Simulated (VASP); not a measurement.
Runs of VASP 6.6.1 on BaO. The structure is that of space group Fm-3m (No. 225), or close to it. The cells are those of the table. 

```csv
task,cell,k mesh,smearing,gap on the mesh (eV),pressure (GPa)
single point,"a = 3.789 Å, angles 60.0°, 2 atoms",10 × 10 × 10,gaussian 0.01 eV,1.40,6.6
single point,"a = 3.607 Å, angles 60.0°, 2 atoms",8 × 8 × 8,gaussian 0.01 eV,0.54,29.9
single point,"a = 3.858 Å, angles 60.0°, 2 atoms",8 × 8 × 8,gaussian 0.01 eV,1.65,1.1
single point,"a = 3.607 Å, angles 60.0°, 2 atoms",10 × 10 × 10,gaussian 0.01 eV,0.54,29.9
single point,"a = 3.842 Å, angles 60.0°, 2 atoms",8 × 8 × 8,gaussian 0.02 eV,1.60,2.2
single point,"a = 3.842 Å, angles 60.0°, 2 atoms",8 × 8 × 8,gaussian 0.01 eV,1.60,2.2
single point,"a = 3.789 Å, angles 60.0°, 2 atoms",8 × 8 × 8,gaussian 0.01 eV,1.40,6.6
relaxation of cell and atoms,"relaxed to -1 GPa from a = 3.842 Å, angles 60.0°, 2 atoms",8 × 8 × 8,gaussian 0.01 eV,(a),-1.0
```

Alike in all rows: level LDA; potentials or basis VASP PAW LDA potentials, release 64 (Ba_sv, O); no spin polarisation; cutoff (eV) 600.

Question: Fill in the values left out.

Answer: (a) 1.75.

Caveats: spin-orbit coupling is left out, which moves the levels of the heavy elements; the cell stands under pressure (at least some runs); semilocal functionals underestimate gaps, and a narrow one can read as zero (at least some runs); the cell is relaxed towards a set pressure, so the run minimises the enthalpy, not the energy (at least some runs).

A k mesh can miss the band edges, and the runs leave out spin-orbit coupling on Ba.

Wall time of the runs with 2 atoms in the input: LDA single point (7 runs), 8.8 to 20 s each; LDA cell relaxation, 24 s. They ran on one MPI rank of AMD EPYC 9R45 (Zen 5). Launch command: `mpirun -np 1 vasp_std > vasp.out`. This isn't a like-for-like benchmark. The hosts were shared with other jobs.
